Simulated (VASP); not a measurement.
Here is a VASP 6.6.1 calculation.

The input INCAR:

```
SYSTEM = ZrSi3O8
  ALGO = Normal
  EDIFF = 1E-6
  ENCUT = 520
  GGA = PE
  ISIF = 2
  ISMEAR = 0
  LASPH = .True.
  LCHARG = .True.
  LELF = .True.
  LREAL = .False.
  LVHAR = .True.
  LWAVE = .False.
  NBANDS = 48
  NELM = 100
  PREC = Accurate
  SIGMA = 0.02
```

File KPOINTS:

```
k-points
0
Gamma
  6 6 6
  0 0 0
```

POSCAR

```
ZrSi3O8
1.0
    2.7649495523     -5.0439403207      0.0000000000
    2.7649495523      5.0439403207      0.0000000000
    0.0000000000      0.0000000000      4.5194485825
Zr Si O
1 3 8
Direct
    0.5000000000      0.5000000000      0.5000000000
    0.0000000000      0.5000000000      0.0000000000
    0.0000000000      0.0000000000      0.5000000000
    0.5000000000      0.0000000000      0.0000000000
    0.9082314215      0.6640129251      0.5000000000
    0.8558583581      0.1441416419      0.0000000000
    0.3679935296      0.6320064704      0.0000000000
    0.3359870749      0.0917685785      0.5000000000
    0.6640129251      0.9082314215      0.5000000000
    0.6320064704      0.3679935296      0.0000000000
    0.1441416419      0.8558583581      0.0000000000
    0.0917685785      0.3359870749      0.5000000000
```

Potentials or basis: VASP PAW PBE potentials, release 64 (Zr_sv, Si, O).

Command:

```bash
$ cat potpaw_PBE.64/Zr_sv/POTCAR potpaw_PBE.64/Si/POTCAR potpaw_PBE.64/O/POTCAR > POTCAR
$ mpirun -np 1 vasp_std > vasp.out
```

Task: Estimate the largest force.

Result: 0.069 eV/Å.

Task: Predict the pressure.

Result: 0.4 GPa.

Task: Predict the band gap on the k mesh.

Result: 1.67 eV.

Stress tensor (GPa, compression positive):
```
 1.11  0.00  0.00
 0.00  0.45  0.00
 0.00  0.00 -0.39
```

A k mesh can miss the band edges.

Cost: the PBE single point behind this (12 atoms in its input) took 6.8 min of wall time on one MPI rank of Intel Xeon Platinum 8488C (Sapphire Rapids). The host was shared, so the time is rough.
